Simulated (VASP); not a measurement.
Set up this calculation in VASP 6.6.1, as the native input.

| Property | Result |
| --- | --- |
| Task | single point |
| Functional | LDA |
| Potentials or basis | VASP PAW LDA potentials, release 64 (Ta_sv_GW, N) |
| Cutoff | 700 eV |
| k mesh | 18 × 18 × 10 |
| Occupations | gaussian, width 0.15 eV |
| Spin | no spin polarisation |
| Dipole correction | no |
| Further INCAR settings | ALGO = Normal; EDIFF = 1e-06; NBANDS = 22 |

The structure of Ta2N lies in POSCAR:

```
Ta2N
1.0
    3.0888235714      0.0000000000      0.0000000000
   -1.5444117857      2.6749996806      0.0000000000
    0.0000000000      0.0000000000      4.8293503278
Ta N
2 1
Direct
    0.6666666667      0.3333333333      0.7466885012
    0.3333333333      0.6666666667      0.2533114988
    0.0000000000      0.0000000000      0.0000000000
```

One way to write it, as run:

INCAR

```
ALGO = Normal
EDIFF = 1E-6
ENCUT = 700
GGA = CA
GGA_COMPAT = F
ISIF = 2
ISMEAR = 0
LASPH = T
LCHARG = F
LREAL = F
LWAVE = F
NBANDS = 22
NELM = 120
PREC = Accurate
SIGMA = 0.15
```

KPOINTS

```
k-points
0
Gamma
  18 18 10
```

Potentials or basis: VASP PAW LDA potentials, release 64 (Ta_sv_GW, N).

Command:

```bash
$ cat potpaw_LDA.64/Ta_sv_GW/POTCAR potpaw_LDA.64/N/POTCAR > POTCAR
$ mpirun -np 1 vasp_std > vasp.out
```

It gave:

| Item | Value |
| --- | --- |
| Pressure | -7.0 GPa |
| Largest force | 0.130 eV/Å |
| Band gap on the k mesh | zero (an odd number of electrons rules out a gap without spin polarisation) |

Caveat: the cell stands under tension; spin-orbit coupling is left out, which moves the levels of the heavy elements.

Run time: 6.7 min on 1 thread of Intel(R) Xeon(R) Platinum 8375C CPU @ 2.90GHz (Ice Lake), with other jobs on the host, peak memory 0.5 GiB.
